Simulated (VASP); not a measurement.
# CsI (P4/mmm) in VASP: single point with PBEsol

Aim: the single point of CsI with PBEsol.

All numbers are computed with VASP 6.6.1; they aren't measurements. Logs are shortened: lines on timing, memory, paths and dates and some standing lists are left out, and cuts for length are marked.

## Step 1: The cell of the first run

It takes space group P4/mmm (No. 123, tetragonal). Conventional cell: a = 4.717 Å, b = 4.717 Å, c = 4.443 Å, α = 90.00°, β = 90.00°, γ = 90.00°. Within 5.3 Å of Cs (site symmetry 4/mmm) lie 8 I at 4.01 Å and 6 Cs at 4.44 to 4.72 Å. Within 5.3 Å of I (site symmetry 4/mmm) lie 8 Cs at 4.01 Å and 6 I at 4.44 to 4.72 Å.

## Step 2: Single point, PBEsol (strained)

Input file INCAR:

```
PREC = Accurate ; ENCUT = 520
EDIFF = 1E-6 ; ISMEAR = 0
SIGMA = 0.02 ; LREAL = F
LASPH = T ; NELM = 100
ALGO = Normal ; ISIF = 2
LWAVE = F ; LCHARG = F
GGA = PS ; NBANDS = 15
```

Input file KPOINTS:

```
regular mesh
0
Gamma
  6 6 6
```

Input file POSCAR:

```
CsI
1.0
    4.7172184320      0.0000000000      0.0000000000
    0.0000000000      4.4432164320      0.0000000000
    0.0000000000      0.0000000000      4.7172184320
Cs I
1 1
Direct
    0.0000000000      0.0000000000      0.0000000000
    0.5000000000      0.5000000000      0.5000000000
```

Potentials or basis: VASP PAW PBE potentials, release 64 (Cs_sv, I).

The run is started by

```
$ cat potpaw_PBE.64/Cs_sv/POTCAR potpaw_PBE.64/I/POTCAR > POTCAR
$ mpirun -np 1 vasp_std > vasp.out
```

OUTCAR:

```text
PREC = Accurate
   ENCUT = 520
   EDIFF = 1E-6
   ISMEAR = 0
   LREAL = F
   LASPH = T
   NELM = 100
   ISIF = 2
   GGA = PS

 ion  position               nearest neighbor table
   1  0.000  0.000  0.000-
   2  0.500  0.500  0.500-

  LATTYP: Found a simple tetragonal cell.
 ALAT       =     4.7172184320
 C/A-ratio  =     0.9419144981

  Lattice vectors:

 A1 = (  -4.7172184320,   0.0000000000,   0.0000000000)
 A2 = (   0.0000000000,   0.0000000000,   4.7172184320)
 A3 = (   0.0000000000,   4.4432164320,   0.0000000000)

Analysis of symmetry for initial positions (statically):
=====================================================================
 Subroutine PRICEL returns:
 Original cell was already a primitive cell.

 Routine SETGRP: Setting up the symmetry group for a
 simple tetragonal supercell.

 Subroutine GETGRP returns: Found 16 space group operations
 (whereof 16 operations were pure point group operations)
 out of a pool of 16 trial point group operations.

The static configuration has the point symmetry D_4h.

Analysis of symmetry for dynamics (positions and initial velocities):
=====================================================================
 Subroutine PRICEL returns:
 Original cell was already a primitive cell.

 Routine SETGRP: Setting up the symmetry group for a
 simple tetragonal supercell.

 Subroutine GETGRP returns: Found 16 space group operations
 (whereof 16 operations were pure point group operations)
 out of a pool of 16 trial point group operations.

The dynamic configuration has the point symmetry D_4h.

 Subroutine INISYM returns: Found 16 space group operations
 (whereof 16 operations are pure point group operations),
 and found     1 'primitive' translations

----------------------------------------------------------------------------------------

                                     Primitive cell

  volume of cell :      98.8711

  direct lattice vectors                    reciprocal lattice vectors
     4.717218432  0.000000000  0.000000000     0.211989335  0.000000000  0.000000000
     0.000000000  4.443216432  0.000000000     0.000000000  0.225062185  0.000000000
     0.000000000  0.000000000  4.717218432     0.000000000  0.000000000  0.211989335

  length of vectors
     4.717218432  4.443216432  4.717218432     0.211989335  0.225062185  0.211989335

  position of ions in fractional coordinates (direct lattice)
[... 82 lines left out ...]
   NSW    =      0    number of steps for IOM
   IBRION =     -1    ionic relax: 0-MD 1-quasi-New 2-CG
   NFREE  =      0    steps in history (QN), initial steepest desc. (CG)
   ISIF   =      2    stress and relaxation
   ISYM   =      2    0-nonsym 1-usesym 2-fastsym
   POTIM  = 0.5000    time-step for ionic-motion
   TEBEG  =    0.0;   TEEND  =   0.0 temperature during run
   PSTRESS=    0.0 pullay stress
   NELECT =      16.0000    total number of electrons
   NUPDOWN=      -1.0000    fix difference up-down
   EMIN   =  10.00;   EMAX   =-10.00  energy-range for DOS
   EFERMI =   0.00;   METHOD = LEGACY
   ISMEAR =     0;   SIGMA  =   0.02  broadening in eV -4-tet -1-fermi 0-gaus
   EFERMI_NEDOS =   21; number of points for ismear=-14 and -15
   IALGO  =     38    algorithm
   IMIX   =      4    mixing-type and parameters
     AMIX     =   0.40;   BMIX     =  1.00
     AMIX_MAG =   1.60;   BMIX_MAG =  1.00
  volume/ion in A,a.u.               =      49.44       333.61
  Fermi-wavevector in a.u.,A,eV,Ry     =   0.892124  1.685869 10.828665  0.795884
  Thomas-Fermi vector in A             =   2.014032
   LORBIT       =      0    0 simple, 1 ext, 2 COOP (PROOUT), +10 PAW based schemes
   GGA     = PS    functional components
   LHFCALC =     F    Hartree Fock is set to
   AEXX    =    0.0000 exact exchange contribution
   IVDW    =     0    specifies the selected vdW correction
   LEPSILON=     F    determine dielectric tensor
   LRPA    =     F    only Hartree local field effects (RPA)
 non-spin polarized calculation
 Gauss-broadening in eV      SIGMA  =   0.02
  energy-cutoff  :      520.00
  volume of cell :       98.87
 maximum number of plane-waves:      2704
 NGX is ok and might be reduce to    36
   NGX = 17   NGY = 17   NGZ = 17

 number of electron      15.9999995 magnetization

 Free energy of the ion-electron system (eV)
  ---------------------------------------------------
  ext. energy  EPLUGINS =         0.00000000
  ---------------------------------------------------
  free energy    TOTEN  =        -5.74424031 eV

  energy without entropy =       -5.74424031  energy(sigma->0) =       -5.74424031

 E-fermi :   0.7513     XC(G=0):  -7.7896

 val. band max:        0.6679021825   @ k =   0.5000   0.0000   0.5000
 cond. band min:       4.0354116863   @ k =   0.0000   0.0000   0.0000
 fundamental gap:      3.3675095038
 Fermi energy:         0.7513276919

 k-point     1 :       0.0000    0.0000    0.0000
  band No.  band energies     occupation
      1     -19.9401      2.00000
      2     -10.1484      2.00000
      3      -6.6442      2.00000
      4      -6.6442      2.00000
      5      -6.5760      2.00000
      6       0.3097      2.00000
      7       0.3097      2.00000
      8       0.5848      2.00000
      9       4.0354      0.00000
     10       4.5460      0.00000
     11       4.7356      0.00000
     12       7.8524      0.00000
     13       8.3139      0.00000
     14       8.3139      0.00000
[... 401 lines left out ...]
      2     -10.0239      2.00000
      3      -6.8945      2.00000
      4      -6.7757      2.00000
      5      -6.6346      2.00000
      6      -0.4513      2.00000
      7      -0.2995      2.00000
      8       0.0571      2.00000
      9       5.6255      0.00000
     10       6.0118      0.00000
     11       6.6534      0.00000
     12       6.8841      0.00000
     13       7.7273      0.00000
     14       8.1308      0.00000
     15       9.8444      0.00000

 [... further k-points ...]
[... 5 lines left out ...]
  --------------------------------------------------------------------------------------
  -------------------------------------------------------------------------------------
  Total       -0.6919827     -0.0495198     -0.6919827     -0.0000000      0.0000000      0.0000000
  in kB      -11.2133762     -0.8024538    -11.2133762     -0.0000000      0.0000000      0.0000000
  external PRESSURE =      -7.7430688 kB  Pullay stress =       0.0000000 kB

 VOLUME and BASIS-vectors are now :
 -----------------------------------------------------------------------------
  energy-cutoff  :      520.00
  volume of cell :       98.87
      direct lattice vectors                 reciprocal lattice vectors
     4.717218432  0.000000000  0.000000000     0.211989335  0.000000000  0.000000000
     0.000000000  4.443216432  0.000000000     0.000000000  0.225062185  0.000000000
     0.000000000  0.000000000  4.717218432     0.000000000  0.000000000  0.211989335

 POSITION                                       TOTAL-FORCE (eV/Angst)
 -----------------------------------------------------------------------------------
      0.00000      0.00000      0.00000         0.000000      0.000000      0.000000
      2.35861      2.22161      2.35861         0.000000      0.000000      0.000000
 -----------------------------------------------------------------------------------
    total drift:                               -0.000000      0.000000      0.000000

  FREE ENERGIE OF THE ION-ELECTRON SYSTEM (eV)
  ---------------------------------------------------
  free  energy   TOTEN  =        -5.7442403132 eV

  energy  without entropy=       -5.7442403132  energy(sigma->0) =       -5.74424031
```

It took 32 s on 1 thread of Intel Xeon Platinum 8259CL at 2.50GHz (Skylake/Cascade Lake), shared host; peak memory 0.23 GiB.

Results:

| Property | Result |
| --- | --- |
| Free energy | -5.7442 eV |
| Pressure | -0.8 GPa |
| Band gap on the k mesh | 3.37 eV, indirect (least direct gap 3.45 eV) |

Stress tensor (GPa, compression positive):
```
-1.12  0.00  0.00
 0.00 -0.08  0.00
 0.00  0.00 -1.12
```

Caveat: the cell differs from its parent crystal (strained); the PAW data sets were made with another functional, which shifts forces and pressure a little; spin-orbit coupling is left out, which moves the levels of the heavy elements.
